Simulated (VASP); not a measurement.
Set up this calculation in VASP 6.6.1, as the native input.

```
Task                   : relaxation of cell and atoms
Functional             : PBE
Potentials or basis    : VASP PAW PBE potentials, release 64 (Zr_sv, O)
Cutoff                 : 600 eV
k mesh                 : 8 × 8 × 8
Occupations            : gaussian, width 0.1 eV
Spin                   : no spin polarisation
Dipole correction      : no
Further INCAR settings : ALGO = Normal; EDIFF = 1e-07; IBRION = 2; EDIFFG = -0.01; NSW = 100; ISIF = 3
```

The structure of Zr4O lies in POSCAR:

```
Zr4O
1.0
    5.1187146006      0.0000000000      0.0000000000
    0.0000000000      5.1187146006      0.0000000000
    0.0000000000      0.0000000000      5.1187146006
Zr O
4 1
Direct
    0.5000000000      0.5000000000      0.5000000000
    0.0000000000      0.5000000000      0.5000000000
    0.5000000000      0.0000000000      0.5000000000
    0.5000000000      0.5000000000      0.0000000000
    0.0000000000      0.0000000000      0.0000000000
```

The input as run:

INCAR

```
PREC = Accurate
ENCUT = 600
EDIFF = 1E-7
ISMEAR = 0
SIGMA = 0.1
LREAL = False
LASPH = True
NELM = 120
ALGO = Normal
ISIF = 3
LWAVE = False
LCHARG = False
GGA = PE
IBRION = 2
NSW = 100
EDIFFG = -0.01
GGA_COMPAT = False
NELMIN = 4
```

KPOINTS

```
Automatic mesh
0
Gamma
  8 8 8
```

Potentials or basis: VASP PAW PBE potentials, release 64 (Zr_sv, O).

The run is started by

```sh
$ cat potpaw_PBE.64/Zr_sv/POTCAR potpaw_PBE.64/O/POTCAR > POTCAR
$ mpirun -np 1 vasp_std > vasp.out
```

Results of the run:

* Relaxed volume: 26.65 Å³/atom
* Relaxed cell: a = 5.108 Å, b = 5.108 Å, c = 5.108 Å, α = 90.00°, β = 90.00°, γ = 90.00°
* Space group after relaxing (to 0.05 Å): Pm-3m (No. 221)
* Energy gained by relaxing: 0.2 meV/atom
* Ionic steps: 3
* Pressure after relaxing: 0.0 GPa
* Band gap on the k mesh: zero (band 27 reaches 5.62 eV, above the bottom of band 28 at 4.66 eV)

Run time: 11 min on 1 thread of Intel Xeon 6975P-C, on a shared host, peak memory 0.36 GiB.
